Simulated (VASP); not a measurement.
Wanted: the native input for a VASP 6.6.1 run.

* Task: electric field gradients
* Functional: PBE
* Potentials or basis: VASP PAW PBE potentials, release 64 (Cd, Pb_d, S)
* Cutoff: 520 eV
* k mesh: 2 × 2 × 2
* Occupations: fermi-dirac, width 0.01 eV
* Spin: no spin polarisation
* Dipole correction: no
* Further INCAR settings: LREAL = Auto; ALGO = Normal; EDIFF = 1e-08; NBANDS = 302

The structure of CdPb26S27 (a cell with a defect) lies in POSCAR:

```
CdPb26S27
1.0
    0.0000000000      8.8972500000      8.8972500000
    8.8972500000      0.0000000000      8.8972500000
    8.8972500000      8.8972500000      0.0000000000
Cd Pb S
1 26 27
Direct
    0.0000000000      0.0000000000      0.0000000000
    0.0000000000      0.0000000000      0.3333333333
    0.0000000000      0.0000000000      0.6666666667
    0.0000000000      0.3333333333      0.0000000000
    0.0000000000      0.3333333333      0.3333333333
    0.0000000000      0.3333333333      0.6666666667
    0.0000000000      0.6666666667      0.0000000000
    0.0000000000      0.6666666667      0.3333333333
    0.0000000000      0.6666666667      0.6666666667
    0.3333333333      0.0000000000      0.0000000000
    0.3333333333      0.0000000000      0.3333333333
    0.3333333333      0.0000000000      0.6666666667
    0.3333333333      0.3333333333      0.0000000000
    0.3333333333      0.3333333333      0.3333333333
    0.3333333333      0.3333333333      0.6666666667
    0.3333333333      0.6666666667      0.0000000000
    0.3333333333      0.6666666667      0.3333333333
    0.3333333333      0.6666666667      0.6666666667
    0.6666666667      0.0000000000      0.0000000000
    0.6666666667      0.0000000000      0.3333333333
    0.6666666667      0.0000000000      0.6666666667
    0.6666666667      0.3333333333      0.0000000000
    0.6666666667      0.3333333333      0.3333333333
    0.6666666667      0.3333333333      0.6666666667
    0.6666666667      0.6666666667      0.0000000000
    0.6666666667      0.6666666667      0.3333333333
    0.6666666667      0.6666666667      0.6666666667
    0.1666666667      0.1666666667      0.1666666667
    0.1666666667      0.1666666667      0.5000000000
    0.1666666667      0.1666666667      0.8333333333
    0.1666666667      0.5000000000      0.1666666667
    0.1666666667      0.5000000000      0.5000000000
    0.1666666667      0.5000000000      0.8333333333
    0.1666666667      0.8333333333      0.1666666667
    0.1666666667      0.8333333333      0.5000000000
    0.1666666667      0.8333333333      0.8333333333
    0.5000000000      0.1666666667      0.1666666667
    0.5000000000      0.1666666667      0.5000000000
    0.5000000000      0.1666666667      0.8333333333
    0.5000000000      0.5000000000      0.1666666667
    0.5000000000      0.5000000000      0.5000000000
    0.5000000000      0.5000000000      0.8333333333
    0.5000000000      0.8333333333      0.1666666667
    0.5000000000      0.8333333333      0.5000000000
    0.5000000000      0.8333333333      0.8333333333
    0.8333333333      0.1666666667      0.1666666667
    0.8333333333      0.1666666667      0.5000000000
    0.8333333333      0.1666666667      0.8333333333
    0.8333333333      0.5000000000      0.1666666667
    0.8333333333      0.5000000000      0.5000000000
    0.8333333333      0.5000000000      0.8333333333
    0.8333333333      0.8333333333      0.1666666667
    0.8333333333      0.8333333333      0.5000000000
    0.8333333333      0.8333333333      0.8333333333
```

One way to write it, as run:

INCAR

```
SYSTEM = CdPb26S27
PREC = Accurate ; ENCUT = 520
EDIFF = 1E-8 ; ISMEAR = -1
SIGMA = 0.01 ; LREAL = Auto
LASPH = .TRUE. ; NELM = 100
ALGO = Normal ; ISIF = 2
LWAVE = .FALSE. ; LCHARG = .FALSE.
GGA = PE ; LEFG = .TRUE.
NBANDS = 302 ; LUSENCCL = .FALSE.
```

KPOINTS

```
regular mesh
0
G
  2 2 2
  0 0 0
```

Potentials or basis: VASP PAW PBE potentials, release 64 (Cd, Pb_d, S).

Run with:

```sh
$ cat potpaw_PBE.64/Cd/POTCAR potpaw_PBE.64/Pb_d/POTCAR potpaw_PBE.64/S/POTCAR > POTCAR
$ mpirun -np 1 vasp_std > vasp.out
```

It gave:

* Pressure: 1.7 GPa
* Largest force: 0.495 eV/Å
* Band gap on the k mesh: 0.45 eV
* Largest electric field gradient by atom: Cd +0.0; Pb +5.6, +0.3, +20.1 (each value once); S -0.1, +15.3, -0.3, -0.0 (each value once) V/Å²

Caveat: without QUAD_EFG the Cq values of the log hold for a quadrupole moment of 1 mb, not for the nuclei; spin-orbit coupling is left out, which moves the levels of the heavy elements.

It took 4.2 min on 1 × NVIDIA H100 80GB with 1 thread of AMD EPYC 7R13 Processor (Zen 3), on a shared host, peak memory 2.6 GiB.
